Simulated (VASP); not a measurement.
# Ca2C in VASP: further runs, part 2 of 2

VASP 6.6.1. The steps go on from the part before.

### 3 Single point, r2SCAN (shear xy strain +2.5%)

POSCAR

```
Ca2C
1.0
    0.0391072550      3.1285803966      3.1285803966
    3.1285803966      0.0391072550      3.1285803966
    3.1676876515      3.1676876515     -0.0000000001
C Ca
1 2
Direct
    0.0000000000      0.0000000000      0.0000000000
    0.2500000000      0.2500000000      0.2500000000
    0.7500000000      0.7500000000      0.7500000000
```

INCAR.step1

```
SYSTEM = Ca2C
ALGO     = Normal         ! electronic algorithm
EDIFF    = 1E-4           ! SCF threshold, eV
ENCUT    = 520            ! plane-wave cutoff, eV
GGA      = PE             ! functional
ISMEAR   = 0              ! smearing method
LASPH    = .True.         ! aspherical terms in the spheres
LCHARG   = .False.        ! write CHGCAR
LREAL    = .False.        ! projectors in reciprocal space
LWAVE    = .True.         ! write WAVECAR
NBANDS   = 19             ! bands
NELM     = 100            ! most SCF steps
PREC     = Accurate       ! precision mode
SIGMA    = 0.01           ! smearing width, eV
```

INCAR.step2

```
SYSTEM = Ca2C
ALGO     = Normal         ! electronic algorithm
EDIFF    = 1E-6           ! SCF threshold, eV
ENCUT    = 520            ! plane-wave cutoff, eV
ISIF     = 2              ! what is computed and relaxed
ISMEAR   = 0              ! smearing method
ISTART   = 1            
LASPH    = .True.         ! aspherical terms in the spheres
LCHARG   = .False.        ! write CHGCAR
LMIXTAU  = .True.       
LREAL    = .False.        ! projectors in reciprocal space
LWAVE    = .False.        ! write WAVECAR
METAGGA  = R2SCAN         ! meta-GGA
NBANDS   = 19             ! bands
NELM     = 100            ! most SCF steps
PREC     = Accurate       ! precision mode
SIGMA    = 0.01           ! smearing width, eV
```

KPOINTS

```
k-points
0
Gamma
  8 8 8
  0 0 0
```

Potentials or basis: VASP PAW PBE potentials, release 64 (C, Ca_sv).

Started as:

```bash
> cat potpaw_PBE.64/C/POTCAR potpaw_PBE.64/Ca_sv/POTCAR > POTCAR
> cp INCAR.step1 INCAR
> mpirun -np 1 vasp_std > vasp.out
> cp INCAR.step2 INCAR
> mpirun -np 1 vasp_std > vasp.out
```

OUTCAR:

```text
SYSTEM = Ca2C
   EDIFF = 1E-6
   ENCUT = 520
   ISIF = 2
   ISMEAR = 0
   ISTART = 1
   LASPH = .True.
   LREAL = .False.
   METAGGA = R2SCAN
   NELM = 100
   PREC = Accurate

 ion  position               nearest neighbor table
   1  0.000  0.000  0.000-
   2  0.250  0.250  0.250-   3 3.13   3 3.13   3 3.13   3 3.13   3 3.13   3 3.13
   3  0.750  0.750  0.750-   2 3.13   2 3.13   2 3.13   2 3.13   2 3.13   2 3.13

  LATTYP: Found a body centered orthorhombic cell.
 ALAT       =     4.3691748174
 B/A-ratio  =     1.0253164557
[... 705 lines left out ...]
      6     -18.8156      2.00000
[... 11 lines left out ...]
     18       8.9115      0.00000
     19       9.3658      0.00000

 [... further k-points ...]
[... 5 lines left out ...]
  --------------------------------------------------------------------------------------
  -------------------------------------------------------------------------------------
  Total        0.1664500      0.1664500      0.1588762     -0.1794763      0.0000000      0.0000000
  in kB        4.3550209      4.3550209      4.1568601     -4.6958432      0.0000000      0.0000000
  external PRESSURE =       4.2889673 kB  Pullay stress =       0.0000000 kB

 VOLUME and BASIS-vectors are now :
 -----------------------------------------------------------------------------
  energy-cutoff  :      520.00
  volume of cell :       61.24
      direct lattice vectors                 reciprocal lattice vectors
     0.039107255  3.128580397  3.128580397    -0.161839892  0.161839892  0.159816893
     3.128580397  0.039107255  3.128580397     0.161839892 -0.161839892  0.159816893
     3.167687652  3.167687652 -0.000000000     0.157843845  0.157843845 -0.159816893

 POSITION                                       TOTAL-FORCE (eV/Angst)
 -----------------------------------------------------------------------------------
      0.00000      0.00000      0.00000         0.000000      0.000000     -0.000000
      1.58384      1.58384      1.56429        -0.000000     -0.000000     -0.008329
      4.75153      4.75153      4.69287         0.000000      0.000000      0.008329
 -----------------------------------------------------------------------------------
    total drift:                                0.000000      0.000000      0.000000

  FREE ENERGIE OF THE ION-ELECTRON SYSTEM (eV)
  ---------------------------------------------------
  free  energy   TOTEN  =       -23.3000182745 eV

  energy  without entropy=      -23.3000182745  energy(sigma->0) =      -23.30001827
```

OUTCAR.step1:

```text
SYSTEM = Ca2C
   EDIFF = 1E-4
   ENCUT = 520
   GGA = PE
   ISMEAR = 0
   LASPH = .True.
   LREAL = .False.
   NELM = 100
[... 753 lines left out ...]
      0.00000      0.00000      0.00000        -0.000000     -0.000000     -0.000000
      1.58384      1.58384      1.56429        -0.000000     -0.000000     -0.004949
      4.75153      4.75153      4.69287         0.000000      0.000000      0.004949
 -----------------------------------------------------------------------------------
    total drift:                                0.000000      0.000000      0.000000

  FREE ENERGIE OF THE ION-ELECTRON SYSTEM (eV)
  ---------------------------------------------------
  free  energy   TOTEN  =       -12.0599747674 eV

  energy  without entropy=      -12.0599747674  energy(sigma->0) =      -12.05997477
```

Wall time 17 min (1 thread of AMD EPYC 7R43 (Zen 3), shared host); peak memory 0.25 GiB.

What came out:

| Property | Result |
| --- | --- |
| Free energy | -23.3000 eV |
| Pressure | 0.4 GPa |
| Largest force | 0.008 eV/Å |
| Band gap on the k mesh | 0.36 eV |

Forces on the atoms (eV/Å):
```
C    0.000  0.000  0.000
Ca   0.000  0.000 -0.008
Ca   0.000  0.000  0.008
```

Stress tensor (GPa, compression positive):
```
 0.44 -0.47  0.00
-0.47  0.44  0.00
 0.00  0.00  0.42
```

Caveat: the cell differs from its parent crystal (shear xy strain +2.5%); the structure was generated, so it needn't be the stable form of Ca2C; semilocal functionals underestimate gaps, and a narrow one can read as zero; the PAW data sets were made with another functional, which shifts forces and pressure a little.
